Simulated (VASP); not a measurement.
# BN (P6_3mc) in VASP: relaxation of cell and atoms with PBE+D4

Aim: the relaxation of cell and atoms of BN with PBE+D4.

Program: VASP 6.6.1. These are calculated values, not measurements. Logs are shortened: lines on timing, memory, paths and dates and some standing lists are left out, and cuts for length are marked.

## Step 1: The cell of the first run

Symmetry: P6_3mc, No. 186, hexagonal system. The conventional cell has a = 2.526 Å, b = 2.526 Å, c = 4.178 Å, α = 90.00°, β = 90.00°, γ = 120.00°. Within 2.1 Å of B (site symmetry 3m) lie 4 N at 1.55 to 1.56 Å. Within 2.1 Å of N (site symmetry 3m) lie 4 B at 1.55 to 1.56 Å.

## Step 2: Relaxation of cell and atoms, PBE+D4, target pressure 3 GPa, at which the enthalpy is minimised

INCAR reads:

```
ALGO     = Normal         # electronic algorithm
EDIFF    = 1E-7           # SCF threshold, eV
EDIFFG   = -0.004         # ionic threshold
ENCUT    = 600            # plane-wave cutoff, eV
GGA      = PE             # functional
GGA_COMPAT= False        
IBRION   = 2              # ionic algorithm
ISIF     = 3              # what is computed and relaxed
ISMEAR   = 0              # smearing method
IVDW     = 13             # dispersion correction
LASPH    = True           # aspherical terms in the spheres
LCHARG   = False          # write CHGCAR
LREAL    = False          # projectors in reciprocal space
LWAVE    = False          # write WAVECAR
NELM     = 120            # most SCF steps
NELMIN   = 4            
NSW      = 70             # ionic steps
PREC     = Accurate       # precision mode
PSTRESS  = 30.0         
SIGMA    = 0.02           # smearing width, eV
```

KPOINTS reads:

```
k-points
0
Gamma
  18 18 8
```

POSCAR reads:

```
BN
1.0
    2.5258332681      0.0000000000      0.0000000000
   -1.2629166340      2.1874357759      0.0000000000
    0.0000000000      0.0000000000      4.1779654464
B N
2 2
Direct
    0.6666666667      0.3333333333      0.0003075567
    0.3333333333      0.6666666667      0.5003075567
    0.6666666667      0.3333333333      0.3746924433
    0.3333333333      0.6666666667      0.8746924433
```

Potentials or basis: VASP PAW PBE potentials, release 64 (B, N).

Launch:

```sh
$ cat potpaw_PBE.64/B/POTCAR potpaw_PBE.64/N/POTCAR > POTCAR
$ mpirun -np 1 vasp_std > vasp.out
```

OUTCAR:

```text
EDIFF = 1E-7
   EDIFFG = -0.004
   ENCUT = 600
   GGA = PE
   IBRION = 2
   ISIF = 3
   ISMEAR = 0
   IVDW = 13
   LASPH = True
   LREAL = False
   NELM = 120
   NELMIN = 4
   NSW = 70
   PREC = Accurate
   PSTRESS = 30.0

 ion  position               nearest neighbor table
   1  0.667  0.333  0.000-   4 1.55   4 1.55   4 1.55   3 1.56
   2  0.333  0.667  0.500-   3 1.55   3 1.55   3 1.55   4 1.56
   3  0.667  0.333  0.375-   2 1.55   2 1.55   2 1.55   1 1.56
   4  0.333  0.667  0.875-   1 1.55   1 1.55   1 1.55   2 1.56

  LATTYP: Found a hexagonal cell.
 ALAT       =     2.5258332681
 C/A-ratio  =     1.6540939179

  Lattice vectors:

 A1 = (   2.5258332681,   0.0000000000,   0.0000000000)
 A2 = (  -1.2629166340,   2.1874357759,   0.0000000000)
 A3 = (   0.0000000000,   0.0000000000,   4.1779654464)

Analysis of symmetry for initial positions (statically):
=====================================================================
 Subroutine PRICEL returns:
 Original cell was already a primitive cell.

 Routine SETGRP: Setting up the symmetry group for a
 hexagonal supercell.

 Subroutine GETGRP returns: Found 12 space group operations
 (whereof  6 operations were pure point group operations)
 out of a pool of 24 trial point group operations.

The static configuration has the point symmetry C_3v.
 The point group associated with its full space group is C_6v.

Analysis of symmetry for dynamics (positions and initial velocities):
=====================================================================
 Subroutine PRICEL returns:
 Original cell was already a primitive cell.

 Routine SETGRP: Setting up the symmetry group for a
 hexagonal supercell.

 Subroutine GETGRP returns: Found 12 space group operations
 (whereof  6 operations were pure point group operations)
 out of a pool of 24 trial point group operations.

The dynamic configuration has the point symmetry C_3v.
 The point group associated with its full space group is C_6v.

 Subroutine INISYM returns: Found 12 space group operations
 (whereof  6 operations are pure point group operations),
 and found     1 'primitive' translations

----------------------------------------------------------------------------------------

                                     Primitive cell

  volume of cell :      23.0837

  direct lattice vectors                    reciprocal lattice vectors
     2.525833268  0.000000000  0.000000000     0.395908951  0.228578140  0.000000000
    -1.262916634  2.187435776  0.000000000     0.000000000  0.457156279  0.000000000
     0.000000000  0.000000000  4.177965446     0.000000000  0.000000000  0.239350950

  length of vectors
     2.525833268  2.525833268  4.177965446     0.457156279  0.457156279  0.239350950

  position of ions in fractional coordinates (direct lattice)
     0.666666667  0.333333333  0.000307557
     0.333333333  0.666666667  0.500307557
     0.666666667  0.333333333  0.374692443
     0.333333333  0.666666667  0.874692443

  ion indices of the primitive-cell ions
   primitive index   ion index
                 1           1
                 2           2
                 3           3
                 4           4

----------------------------------------------------------------------------------------

 KPOINTS: k-points

Automatic generation of k-mesh.
 Grid dimensions read from file:
 generate k-points for:   18   18    8

 Generating k-lattice:

  Cartesian coordinates                     Fractional coordinates (reciprocal lattice)
     0.021994942  0.012698786  0.000000000     0.055555556  0.000000000  0.000000000
     0.000000000  0.025397571  0.000000000     0.000000000  0.055555556  0.000000000
     0.000000000  0.000000000  0.029918869     0.000000000  0.000000000  0.125000000

  Length of vectors
     0.025397571  0.025397571  0.029918869

  Shift w.r.t. Gamma in fractional coordinates (k-lattice)
     0.000000000  0.000000000  0.000000000

 Subroutine IBZKPT returns following result:
 ===========================================

 Found    185 irreducible k-points:

 Following reciprocal coordinates:
            Coordinates               Weight
  0.000000  0.000000  0.000000      1.000000
  0.055556 -0.000000  0.000000      6.000000
  0.111111 -0.000000  0.000000      6.000000
  0.166667  0.000000  0.000000      6.000000
  0.222222 -0.000000  0.000000      6.000000
  0.277778 -0.000000  0.000000      6.000000
[... 16 lines left out ...]
  0.333333  0.111111  0.000000     12.000000
  0.388889  0.111111  0.000000     12.000000
 [... further k-points ...]
   k-points           NKPTS =    185   k-points in BZ     NKDIM =    185   number of bands    NBANDS=     12
   number of dos      NEDOS =    301   number of ions     NIONS =      4
   total plane-waves  NPLWV =  14400
   dimension x,y,z NGX =    20 NGY =   20 NGZ =   36
   dimension x,y,z NGXF=    40 NGYF=   40 NGZF=   72
   ions per type =               2   2
   NGX,Y,Z   is equivalent  to a cutoff of  13.16, 13.16, 14.32 a.u.
   NGXF,Y,Z  is equivalent  to a cutoff of  26.33, 26.33, 28.65 a.u.
 SYSTEM =  unknown system
   PREC   = accura    normal or accurate (medium, high low for compatibility)
   ISTART =      0    job   : 0-new  1-cont  2-samecut
   ICHARG =      2    charge: 1-file 2-atom 10-const
   ISPIN  =      1    spin polarized calculation?
   LNONCOLLINEAR =      F non collinear calculations
   LSORBIT =      F    spin-orbit coupling
   LASPH  =      T    aspherical Exc in radial PAW
   ENCUT  =  600.0 eV  44.10 Ry    6.64 a.u.   5.04  5.04  8.34*2*pi/ulx,y,z
   NELM   =    120;   NELMIN=  4; NELMDL= -5     # of ELM steps
   EDIFF  = 0.1E-06   stopping-criterion for ELM
   LREAL  =      F    real-space projection
   EDIFFG = -.4E-02   stopping-criterion for IOM
   NSW    =     70    number of steps for IOM
   IBRION =      2    ionic relax: 0-MD 1-quasi-New 2-CG
   NFREE  =      1    steps in history (QN), initial steepest desc. (CG)
   ISIF   =      3    stress and relaxation
   ISYM   =      2    0-nonsym 1-usesym 2-fastsym
   POTIM  = 0.5000    time-step for ionic-motion
   TEBEG  =    0.0;   TEEND  =   0.0 temperature during run
   PSTRESS=   30.0 pullay stress
   NELECT =      16.0000    total number of electrons
   NUPDOWN=      -1.0000    fix difference up-down
   EMIN   =  10.00;   EMAX   =-10.00  energy-range for DOS
   EFERMI =   0.00;   METHOD = LEGACY
   ISMEAR =     0;   SIGMA  =   0.02  broadening in eV -4-tet -1-fermi 0-gaus
   EFERMI_NEDOS =   21; number of points for ismear=-14 and -15
   IALGO  =     38    algorithm
   IMIX   =      4    mixing-type and parameters
     AMIX     =   0.40;   BMIX     =  1.00
     AMIX_MAG =   1.60;   BMIX_MAG =  1.00
  volume/ion in A,a.u.               =       5.77        38.94
  Fermi-wavevector in a.u.,A,eV,Ry     =   1.448816  2.737865 28.559549  2.099068
  Thomas-Fermi vector in A             =   2.566614
   LORBIT       =      0    0 simple, 1 ext, 2 COOP (PROOUT), +10 PAW based schemes
   GGA     = PE    functional components
   LHFCALC =     F    Hartree Fock is set to
   AEXX    =    0.0000 exact exchange contribution
   IVDW    =    13    specifies the selected vdW correction
   LEPSILON=     F    determine dielectric tensor
   LRPA    =     F    only Hartree local field effects (RPA)
 conjugate gradient relaxation of ions
 non-spin polarized calculation
 Gauss-broadening in eV      SIGMA  =   0.02
  energy-cutoff  :      600.00
  volume of cell :       23.08
 maximum number of plane-waves:       786
   NGX = 11   NGY = 11   NGZ = 17

--------------------------------------- Ionic step        1  -------------------------------------------

 number of electron      16.0000002 magnetization

 Free energy of the ion-electron system (eV)
  ---------------------------------------------------
  ext. energy  EPLUGINS =         0.00000000
  ---------------------------------------------------
  free energy    TOTEN  =       -34.80545015 eV

  energy without entropy =      -34.80545015  energy(sigma->0) =      -34.80545015

------------------------ aborting loop because EDIFF is reached ----------------------------------------

  DFT-D4 for vdW energy calculation

  Edisp (eV):   -0.97272

  FORCE on cell =-STRESS in cart. coord.  units (eV):
  Direction    XX          YY          ZZ          XY          YZ          ZX
  --------------------------------------------------------------------------------------
  -------------------------------------------------------------------------------------
  Total       1.08947     1.08947     1.08159     0.00000     0.00000     0.00000
  in kB      75.61726    75.61726    75.07045     0.00000     0.00000     0.00000
  external pressure =       45.43 kB  Pullay stress =       30.00 kB
[... 201 lines left out ...]
  enthalpy is  TOTEN    =       -35.3495740092 eV   P V=        0.4370056320

--------------------------------------- Ionic step        6  -------------------------------------------

 number of electron      16.0000003 magnetization

 Free energy of the ion-electron system (eV)
  ---------------------------------------------------
  ext. energy  EPLUGINS =         0.00000000
  ---------------------------------------------------
  free energy    TOTEN  =       -34.82303784 eV

  energy without entropy =      -34.82303784  energy(sigma->0) =      -34.82303784

 E-fermi :   7.8391     XC(G=0): -12.8737

 val. band max:        7.7173115274   @ k =   0.0000   0.0000   0.0000
 cond. band min:      12.8806269652   @ k =   0.3333   0.3333   0.0000
 fundamental gap:      5.1633154378
 Fermi energy:         7.8390750298

 k-point     1 :       0.0000    0.0000    0.0000
  band No.  band energies     occupation
      1     -12.8360      2.00000
      2      -8.6236      2.00000
      3      -3.3250      2.00000
      4       5.5640      2.00000
      5       5.5640      2.00000
      6       7.4361      2.00000
      7       7.7173      2.00000
      8       7.7173      2.00000
      9      16.1390      0.00000
     10      16.1390      0.00000
     11      16.4004      0.00000
     12      17.4009      0.00000
[... 331 lines left out ...]
 k-point    24 :       0.3889    0.1111    0.0000
  band No.  band energies     occupation
      1      -8.9015      2.00000
      2      -7.1284      2.00000
      3      -1.6535      2.00000
      4       0.1725      2.00000
      5       0.6624      2.00000
      6       1.9703      2.00000
      7       3.5066      2.00000
      8       4.8853      2.00000
      9      14.9224      0.00000
     10      15.8685      0.00000
     11      18.7580      0.00000
     12      20.4136      0.00000

 [... further k-points ...]

------------------------ aborting loop because EDIFF is reached ----------------------------------------

  DFT-D4 for vdW energy calculation

  Edisp (eV):   -0.96354

  FORCE on cell =-STRESS in cart. coord.  units (eV):
  Direction    XX          YY          ZZ          XY          YZ          ZX
  --------------------------------------------------------------------------------------
  -------------------------------------------------------------------------------------
  Total       0.45111     0.45111     0.44633     0.00000     0.00000     0.00000
  in kB      30.96898    30.96898    30.64048     0.00000     0.00000     0.00000
  external pressure =        0.86 kB  Pullay stress =       30.00 kB
[... 19 lines left out ...]
  FREE ENERGIE OF THE ION-ELECTRON SYSTEM (eV)
  ---------------------------------------------------
  free  energy   TOTEN  =       -35.7865763261 eV

  energy  without entropy=      -35.7865763261  energy(sigma->0) =      -35.78657633

  enthalpy is  TOTEN    =       -35.3495777229 eV   P V=        0.4369986032

 reached required accuracy - stopping structural energy minimisation
```

Wall time 2.8 min (1 thread of Intel Xeon 8481C, shared host); peak memory 0.18 GiB.

What came out:

```
Free energy                                                : -35.7866 eV
Relaxed volume                                             : 5.83 Å³/atom
Relaxed cell                                               : a = 2.535 Å, b = 2.535 Å, c = 4.193 Å, α = 90.00°, β = 90.00°, γ = 120.00°
Space group after relaxing (to 0.1 Å)                      : P6_3mc (No. 186)
Energy change on relaxing (the run minimises the enthalpy) : -2.1 meV/atom
Ionic steps                                                : 6
Pressure after relaxing                                    : 3.1 GPa
Band gap on the k mesh                                     : 5.16 eV (least direct gap 8.34 eV)
Dispersion energy per atom                                 : -0.241 eV
```

The path:
```tsv
step	energy change (eV)	largest force (eV/Å)	pressure (GPa)	volume (Å³)
1	0.0000	0.0012	7.54	23.08
2	-0.0095	0.0193	-1.82	23.63
3	-0.0085	0.0086	3.00	23.34
4	-0.0084	0.0084	3.08	23.34
5	-0.0084	0.0091	3.08	23.34
6	-0.0084	0.0007	3.09	23.34
```

Final structure:
```yaml
crystal:
  lattice:
    - [2.53517, 0.00000, 0.00000]
    - [-1.26758, 2.19552, 0.00000]
    - [0.00000, 0.00000, 4.19301]
  atoms:
    - { symbol: B, position: [0.66667, 0.33333, 0.00028] }
    - { symbol: B, position: [0.33333, 0.66667, 0.50028] }
    - { symbol: N, position: [0.66667, 0.33333, 0.37472] }
    - { symbol: N, position: [0.33333, 0.66667, 0.87472] }
```

Levels at points of the mesh, in eV from the valence-band top:
| k point | band 5 | band 6 | band 7 | band 8 | band 9 | band 10 | band 11 | band 12 |
| --- | --- | --- | --- | --- | --- | --- | --- | --- |
| (0.00, 0.00, 0.00) | -2.15 | -0.28 | 0.00 | 0.00 | 8.42 | 8.42 | 8.68 | 9.68 |
| (0.50, 0.00, 0.00) | -6.99 | -5.05 | -4.48 | -2.14 | 6.76 | 8.00 | 10.67 | 11.61 |
| (0.00, 0.00, 0.50) | -1.19 | -1.19 | -1.19 | -1.19 | 9.61 | 9.61 | 9.99 | 9.99 |
| (0.50, 0.00, 0.50) | -3.82 | -3.82 | -3.62 | -3.62 | 6.64 | 6.64 | 10.13 | 10.13 |

Caveat: the cell is relaxed towards a set pressure, so the run minimises the enthalpy, not the energy. A k mesh can miss the band edges.
